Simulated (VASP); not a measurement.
Here is a VASP 6.6.1 calculation.

POSCAR

```
SiNi2
1.0
    3.9469363960      0.0000000000      0.0000000000
   -1.9734681980      3.4181471861      0.0000000000
    0.0000000000      0.0000000000      5.0253474335
Si Ni
2 4
Direct
    0.3333333333      0.6666666667      0.7500000000
    0.6666666667      0.3333333333      0.2500000000
    0.0000000000      0.0000000000      0.0000000000
    0.0000000000      0.0000000000      0.5000000000
    0.3333333333      0.6666666667      0.2500000000
    0.6666666667      0.3333333333      0.7500000000
```

The input INCAR.step1:

```
PREC = Accurate
ENCUT = 520
ISMEAR = 0
SIGMA = 0.1
LREAL = F
LASPH = T
NELM = 60
NBANDS = 33
GGA = PE
ALGO = Normal
EDIFF = 1E-4
LWAVE = T
LCHARG = F
```

The input INCAR.step2:

```
PREC = Accurate
ENCUT = 520
EDIFF = 1E-7
ISMEAR = 0
SIGMA = 0.1
LREAL = F
LASPH = T
NELM = 60
ALGO = Normal
ISIF = 2
LWAVE = F
LCHARG = F
METAGGA = R2SCAN
LMIXTAU = T
NBANDS = 33
ISTART = 1
```

File KPOINTS:

```
Automatic mesh
0
Gamma
  12 12 8
```

Potentials or basis: VASP PAW PBE potentials, release 64 (Si, Ni).

The run is started by

```bash
$ cat potpaw_PBE.64/Si/POTCAR potpaw_PBE.64/Ni/POTCAR > POTCAR
$ cp INCAR.step1 INCAR
$ mpirun -np 1 vasp_std > vasp.out
$ cp INCAR.step2 INCAR
$ mpirun -np 1 vasp_std > vasp.out
```

**Question.** Predict the pressure.

**Answer.** -11.5 GPa.

**Question.** Predict the band gap on the k mesh.

**Answer.** Zero (bands 24 and 25 overlap by 3.43 eV).

Stress tensor (GPa, compression positive):
```
-12.13   0.00   0.00
  0.00 -12.13   0.00
  0.00   0.00 -10.17
```

Caveat: the cell differs from its parent crystal (equal strain along all axes, cell held: +2.0 %); the cell stands under tension; the PAW data sets were made with another functional, which shifts forces and pressure a little. Spin polarisation is off, so any magnetic state and its effect on volume and gap are missing.

The r2SCAN single point behind this (6 atoms in its input) needed 13 min of wall time on one MPI rank of Intel Xeon Platinum 8488C (Sapphire Rapids). The host was shared with other jobs, which can slow a run.
